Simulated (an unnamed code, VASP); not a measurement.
Two plane-wave programs on MgO

```xyz
8
Lattice="4.0445 -0.0203 0.0515 0.0203 -4.0487 -0.0291 -0.0515 -0.0291 -4.4752" Properties=species:S:1:pos:R:3 pbc="T T T"
Mg   -0.2249   -0.1829   -0.0289
Mg    2.2617   -1.8822    0.2700
Mg    2.0336   -0.0152   -2.5312
Mg    0.0000   -2.0163   -1.7909
O     2.2751   -0.2258    0.5338
O    -0.1582   -1.9104   -0.5322
O     0.1054   -0.1191   -2.3900
O     1.7341   -1.8442   -2.4362
```

Change from the starting cell: all atoms moved at random (sigma 0.22 Å a component), cell strained at random (sigma 0.03).

Alike in both runs: task single point; functional PBE; k mesh 6 × 6 × 6; occupations gaussian, width 0.05 eV; no spin polarisation.

|  | VASP | unnamed code |
| --- | --- | --- |
| version | VASP 6.6.1 | unnamed code |
| potentials or method | VASP PAW PBE potentials, release 64 (Mg, O) | scalar-relativistic, plane waves, PAW |
| plane-wave cutoff (eV) | 520 | 420 |
| valence electrons in the cell | 32 | 64 |

|  | VASP | unnamed code | unnamed code less VASP |
| --- | --- | --- | --- |
| gap on the k mesh at the Fermi level (eV) | 3.22 | 3.25 | +0.030 |
| least direct gap on the mesh (eV) | 3.24 | 3.27 | +0.030 |
| pressure (GPa) | 106.3 | 101.7 | -4.62 |
| traceless stress, the component that is largest in VASP (GPa) | 102.83 | 95.68 | -7.155 |
| rms of the force components (eV/Å) | 14.769 | 13.795 | -0.9743 |

Atom by atom the forces differ by 1.003 eV/Å (rms over components). Both programs put the cell under a high pressure, so it lies far from rest at this level. VASP's potentials hold 32 valence electrons a cell and the unnamed code's 64, so a difference there can come from the potentials and not from the codes.

Noted on VASP's run: the cell as given lies far from equilibrium.

Cost of the runs:

- unnamed code: 12 s of wall time on 2 threads of a virtual AMD Turin (Zen 5), started by `dft run input.yaml --threads 2 --pin off --max-ram 5120MiB --backend cpu --events-out ev --progress --plain --runs-dir out`.

Each time is that of a single run on a host shared with other jobs, which can slow it. A run may also have computed things that aren't shown. The unnamed code was a development build. These times show the scale of the cost.
